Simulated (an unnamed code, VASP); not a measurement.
# MgSe in VASP and in the unnamed code

```xyz
2
Lattice="0.0000 2.9689 2.9689 2.9689 0.0000 2.9689 2.9689 2.9689 0.0000" Properties=species:S:1:pos:R:3 pbc="T T T"
Mg    0.0000    0.0000    0.0000
Se    1.4845    1.4845    1.4845
```

Alike in both runs: task single point; functional PBEsol; k mesh 8 × 8 × 8; occupations gaussian, width 0.05 eV; no spin polarisation.

|  | VASP | unnamed code |
| --- | --- | --- |
| version | VASP 6.6.1 | unnamed code |
| potentials or method | VASP PAW PBE potentials, release 64 (Mg, Se), cutoff 600 eV | scalar-relativistic, plane waves, PAW |
| valence electrons in the cell | 8 | 26 |

```tsv
	VASP	unnamed code	unnamed code less VASP
gap on the k mesh at the Fermi level (eV)	2.52	2.52	-0.003
least direct gap on the mesh (eV)	2.52	2.52	-0.003
pressure (GPa)	0.0	0.0	0.00
```

VASP's potentials were made for PBE, not for PBEsol. With one functional, cell and mesh, what is left measures potentials, basis and numerics. VASP's potentials hold 8 valence electrons a cell and the unnamed code's 26, so a difference there can come from the potentials and not from the codes.
